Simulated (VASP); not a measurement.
Write the native input for VASP 6.6.1 that does the following.

```yaml
Task: single point
Functional: PBE0
Potentials_or_basis: VASP PAW PBE potentials, release 64 (K_sv, S, Sc_sv)
Cutoff: 520 eV
k_mesh: 4 × 4 × 4
Occupations: gaussian, width 0.01 eV
Spin: no spin polarisation
Dipole_correction: no
Grid_for_exact_exchange_PRECFOCK: Normal
Further_INCAR_settings: ALGO = Normal; EDIFF = 1e-06; NBANDS = 24
Share_of_exact_exchange: 0.25
```

The system is KScS2.

```
CELL_PARAMETERS angstrom
4.03526 0.00000 0.00000
0.00000 4.03526 0.00000
0.00000 0.00000 5.46549
ATOMIC_POSITIONS crystal
K 0.00000 0.00000 0.00000
S 0.00000 0.00000 0.50000
S 0.50000 0.50000 0.00000
Sc 0.50000 0.50000 0.50000
```

These files were run (other wordings do the same):

POSCAR

```
KScS2
1.0
    4.0352598669      0.0000000000      0.0000000000
    0.0000000000      4.0352598669      0.0000000000
    0.0000000000      0.0000000000      5.4654930334
K S Sc
1 2 1
Direct
    0.0000000000      0.0000000000      0.0000000000
    0.0000000000      0.0000000000      0.5000000000
    0.5000000000      0.5000000000      0.0000000000
    0.5000000000      0.5000000000      0.5000000000
```

INCAR.step1

```
PREC = Accurate ; ENCUT = 520
EDIFF = 1E-5 ; ISMEAR = 0
SIGMA = 0.01 ; LREAL = False
LASPH = True ; NELM = 60
ALGO = Normal ; ISIF = 2
LWAVE = True ; LCHARG = False
GGA = PE ; NBANDS = 24
KPAR = 4
```

INCAR.step2

```
PREC = Accurate ; ENCUT = 520
EDIFF = 1E-6 ; ISMEAR = 0
SIGMA = 0.01 ; LREAL = False
LASPH = True ; NELM = 60
ALGO = Normal ; ISIF = 2
LWAVE = False ; LCHARG = False
GGA = PE ; LHFCALC = True
AEXX = 0.25 ; PRECFOCK = Normal
ISTART = 1 ; NBANDS = 24
KPAR = 4
```

KPOINTS

```
regular mesh
0
Gamma
  4 4 4
```

Potentials or basis: VASP PAW PBE potentials, release 64 (K_sv, S, Sc_sv).

Run with:

```sh
$ cat potpaw_PBE.64/K_sv/POTCAR potpaw_PBE.64/S/POTCAR potpaw_PBE.64/Sc_sv/POTCAR > POTCAR
$ cp INCAR.step1 INCAR
$ mpirun -np 4 vasp_std > vasp.out
$ cp INCAR.step2 INCAR
$ mpirun -np 4 vasp_std > vasp.out
```

It gave:

```json
{
  "Pressure": "-0.3 GPa",
  "Band gap on the k mesh": "1.56 eV"
}
```

Caveat: the PAW data sets were made with another functional, which shifts forces and pressure a little.

Wall time 27 min on 4 MPI ranks on AMD EPYC 7R43 64-Core Processor (Zen 3) (shared host), peak memory 0.21 GiB a rank.
